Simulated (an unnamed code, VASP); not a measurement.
## Two plane-wave programs on Cd2S

```
Cd S
1.0
     4.02910    0.07330    0.02918
     0.34318    5.89545    0.03694
     0.28775    0.26135    6.76439
Cd S
4 2
Direct
  0.39933 0.46448 0.91178
  0.89611 0.46349 0.41097
  0.55767 0.01407 0.96254
  0.05722 0.01334 0.46262
  0.04473 0.77226 0.12605
  0.54493 0.77236 0.62605
```

Change from the starting cell: the structure that the rattled cell fell into.

Alike in both runs: functional PBE; k mesh 4 × 4 × 4; occupations gaussian, width 0.1 eV; no spin polarisation.

The unnamed code relaxed the structure, and its values are those at the end. VASP's run is a single point on that final structure, the one shown.

```csv
,VASP,unnamed code
version,VASP 6.6.1,unnamed code
potentials or method,"VASP PAW PBE potentials, release 64 (Cd, S)","scalar-relativistic, plane waves, PAW"
plane-wave cutoff (eV),520,420
valence electrons in the cell,60,92
```

```tsv
	VASP	unnamed code	unnamed code less VASP
gap on the k mesh at the Fermi level (eV)	0.27	0.27	+0.007
least direct gap on the mesh (eV)	0.48	0.49	+0.009
pressure (GPa)	0.3	0.0	-0.26
rms of the force components (eV/Å)	0.009	0.007	-0.0017
```

VASP's potentials hold 60 valence electrons a cell and the unnamed code's 92, so a difference there can come from the potentials and not from the codes.

Run times:

|  | unnamed code | VASP |
| --- | --- | --- |
| wall time | 112 s | not given |
| run on | 1 thread | 1 core |
| processor | Intel Xeon Platinum 8259CL (Skylake/Cascade Lake) | Intel Xeon Platinum 8488C (Sapphire Rapids) |
| launch command | `dft run input.yaml --threads 1 --pin off --max-ram 2560MiB --backend cpu --events-out ev --progress --plain --runs-dir out` | `mpirun -np 1 vasp_std > vasp.out` |

Each time is that of a single run on a shared host, so it is rough. The unnamed code's time covers its whole relaxation, of 5 steps. The unnamed code was a development build.
